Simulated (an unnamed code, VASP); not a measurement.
**One calculation of FeO, two programs**

INCAR

```
SYSTEM = FeO
PREC = Accurate
ENCUT = 600
EDIFF = 1E-6
ISMEAR = 0
SIGMA = 0.15
LREAL = .False.
LASPH = .True.
NELM = 200
ALGO = Normal
ISIF = 2
LWAVE = .False.
LCHARG = .False.
ISPIN = 2
MAGMOM = 3.79 0.35
LORBIT = 11
LMAXMIX = 4
GGA = PE
NBANDS = 18
GGA_COMPAT = .False.
```

KPOINTS

```
Automatic mesh
0
Gamma
  20 20 20
  0 0 0
```

Contents of POSCAR:

```
FeO
1.0
    0.0000000000      2.3278320000      1.9829680000
    2.3278320000      0.0000000000      1.9829680000
    2.3278320000      2.3278320000      0.0000000000
Fe O
1 1
Direct
    0.0000000000      0.0000000000      0.0000000000
    0.5000000000      0.5000000000      0.5000000000
```

Input for the unnamed code:

```yaml
crystal:
  lattice:
    - [0.0, 2.327832, 1.982968]
    - [2.327832, 0.0, 1.982968]
    - [2.327832, 2.327832, 0.0]
  atoms:
    - { symbol: Fe, position: [0.0, 0.0, 0.0], spin: 3.79 }
    - { symbol: O, position: [0.5, 0.5, 0.5], spin: 0.35 }
basis:
  ecutwfc: 420
kpoints:
  mp_grid: { grid: [20, 20, 20] }
hamiltonian:
  xc: pbe
scf:
  occupations: { method: gaussian, width: 0.15 }
output:
  forces: true
  stress: true
  eigenvalues: true
  populations: true
magnetization:
  spin_polarized: true
```

Change from the starting cell: strain +0.080 along x and y, -0.080 along z, atoms carried along.

Alike in both runs: task single point; functional PBE; k mesh 20 × 20 × 20; occupations gaussian, width 0.15 eV; collinear spin.

|  | VASP | unnamed code |
| --- | --- | --- |
| version | VASP 6.6.1 | unnamed code |
| potentials or method | VASP PAW PBE potentials, release 64 (Fe, O) | scalar-relativistic, plane waves, PAW |
| plane-wave cutoff (eV) | 600 | 420 |
| valence electrons in the cell | 14 | 22 |

|  | VASP | unnamed code | unnamed code less VASP |
| --- | --- | --- | --- |
| gap on the k mesh at the Fermi level (eV) | none | none | - |
| pressure (GPa) | -4.0 | -4.0 | +0.03 |
| traceless stress, the component that is largest in VASP (GPa) | 7.84 | 7.04 | -0.804 |
| net moment per atom (μB) | 2.00 | 2.00 | +0.001 |
| size of the moment on the site where the two differ most (μB) | 3.59 | 3.30 | -0.287 |

Site moments also hang on the region over which each program counts them. A gap of «none» marks a metal or a gap that the smearing closes. VASP's potentials hold 14 valence electrons a cell and the unnamed code's 22, so a difference there can come from the potentials and not from the codes.

How long it took:

|  | unnamed code | VASP |
| --- | --- | --- |
| wall time | 43 s | not given |
| run on | 1 thread | 1 core |
| processor | Arm Neoverse V1 | AMD EPYC 9R14 (Zen 4) |
| launch command | `dft run input.yaml --threads 1 --pin off --max-ram 2560MiB --backend cpu --events-out ev --progress --plain --runs-dir out` | `mpirun -np 1 vasp_std > vasp.out` |

Each run was timed once on a host shared with other jobs, which can slow it. A time includes anything else that the run computed. The unnamed code was a development build. These times show the scale of the cost.
